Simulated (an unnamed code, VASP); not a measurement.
B: VASP beside the unnamed code

Contents of INCAR:

```
SYSTEM = B
  ALGO = Normal
  EDIFF = 1E-6
  EDIFFG = -0.04
  ENCUT = 600
  GGA = PE
  IBRION = 2
  ISIF = 3
  ISMEAR = 0
  LASPH = .TRUE.
  LCHARG = .FALSE.
  LREAL = .FALSE.
  LWAVE = .FALSE.
  NELM = 60
  NSW = 90
  PREC = Accurate
  SIGMA = 0.1
```

The input KPOINTS:

```
k-points
0
G
  10 8 8
  0 0 0
```

File POSCAR:

```
B
1.0
    1.6474337200      0.0000000000      0.0000000000
    0.5976328000      2.1775145200      0.0000000000
    0.5292891100      0.8867789300      2.4753329000
B
1
Direct
    0.5000000000      0.5000000000      0.5000000000
```

Input for the unnamed code:

```yaml
crystal:
  lattice:
    - [1.64743372, 0.0, 0.0]
    - [0.5976328, 2.17751452, 0.0]
    - [0.52928911, 0.88677893, 2.4753329]
  atoms:
    - { symbol: B, position: [0.5, 0.5, 0.5] }
basis:
  ecutwfc: 420
kpoints:
  mp_grid: { grid: [10, 8, 8] }
hamiltonian:
  xc: pbe
scf:
  occupations: { method: gaussian, width: 0.1 }
  lower_state_search: "off"
output:
  forces: true
  stress: true
  eigenvalues: true
relax:
  adjacent_minimum: "off"
  f_tol: 0.04
  max_steps: 70
  cell: { stress_tol: 0.4 }
```

Alike in both runs: task relaxation of cell and atoms; functional PBE; k mesh 10 × 8 × 8; occupations gaussian, width 0.1 eV; no spin polarisation.

|  | VASP | unnamed code |
| --- | --- | --- |
| version | VASP 6.6.1 | unnamed code |
| potentials or method | VASP PAW PBE potentials, release 64 (B), cutoff 600 eV | scalar-relativistic, plane waves, PAW |
| valence electrons in the cell | 3 | 3 |

The unnamed code gave:

| Quantity | Value |
| --- | --- |
| gap on the k mesh at the Fermi level, each at its own relaxed structure (eV) | none |
| relaxed volume (Å³/atom) | 7.36 |
| relaxed length of the cell vector where the two differ most in proportion (Å) | 2.277 |

What did VASP give for the same quantities?

gap on the k mesh at the Fermi level, each at its own relaxed structure (eV): none; relaxed volume (Å³/atom): 7.41; relaxed length of the cell vector where the two differ most in proportion (Å): 2.612.

A gap of «none» marks a metal or a gap that the smearing closes. One of these differences is far larger than is usual between the two programs; its cause wasn't traced.

The k mesh is coarse, so the values compare programs but aren't converged. Noted on VASP's run: the volume moved by over 15 %.

Time and hardware:

|  | VASP | unnamed code |
| --- | --- | --- |
| wall time | not given | 112 s |
| run on | 1 core | 1 thread |
| processor | Intel Xeon 6975P-C (Granite Rapids) | Intel Xeon at 2.5 GHz (Skylake/Cascade Lake) |
| launch command | `mpirun -np 1 vasp_std > vasp.out` | `dft run input.yaml --threads 1 --pin off --max-ram 2560MiB --backend cpu --events-out ev --progress --plain --runs-dir out` |

Each run was timed once on a host shared with other jobs, which can slow it. The unnamed code's time covers its whole relaxation, of 30 steps. The unnamed code was a development build.
